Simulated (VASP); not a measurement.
Wanted: the native input for a VASP 6.6.1 run.

* Task: single point
* Functional: PBE
* Potentials or basis: VASP PAW PBE potentials, release 64 (Ra_sv, Te)
* Cutoff: 500 eV
* k mesh: 4 × 4 × 4
* Occupations: gaussian, width 0.05 eV
* Spin: no spin polarisation
* Dipole correction: no
* Further INCAR settings: ALGO = Normal; EDIFF = 1e-06; NBANDS = 15

The structure of RaTe lies in POSCAR:

```
RaTe
1.0
    0.0000000000      3.8117966519      3.8117966519
    3.8117966519      0.0000000000      3.8117966519
    3.8117966519      3.8117966519      0.0000000000
Ra Te
1 1
Direct
    0.5000000000      0.5000000000      0.5000000000
    0.0000000000      0.0000000000      0.0000000000
```

The input as run:

INCAR

```
SYSTEM = RaTe
ALGO = Normal
EDIFF = 1E-6
ENCUT = 500
GGA = PE
GGA_COMPAT = .False.
ISIF = 2
ISMEAR = 0
LASPH = .True.
LCHARG = .True.
LELF = .True.
LREAL = .False.
LVHAR = .True.
LWAVE = .False.
NBANDS = 15
NELM = 120
PREC = Accurate
SIGMA = 0.05
```

KPOINTS

```
k-points
0
Gamma
  4 4 4
  0 0 0
```

Potentials or basis: VASP PAW PBE potentials, release 64 (Ra_sv, Te).

Command:

```bash
$ cat potpaw_PBE.64/Ra_sv/POTCAR potpaw_PBE.64/Te/POTCAR > POTCAR
$ mpirun -np 1 vasp_std > vasp.out
```

It gave:

```json
{"Pressure": "-2.8 GPa", "Band gap on the k mesh": "1.85 eV"}
```

Caveat: spin-orbit coupling is left out, which moves the levels of the heavy elements.

Wall time 30 s on 1 thread of Intel(R) Xeon(R) Platinum 8259CL CPU @ 2.50GHz (Skylake/Cascade Lake) (shared host), peak memory 0.24 GiB.
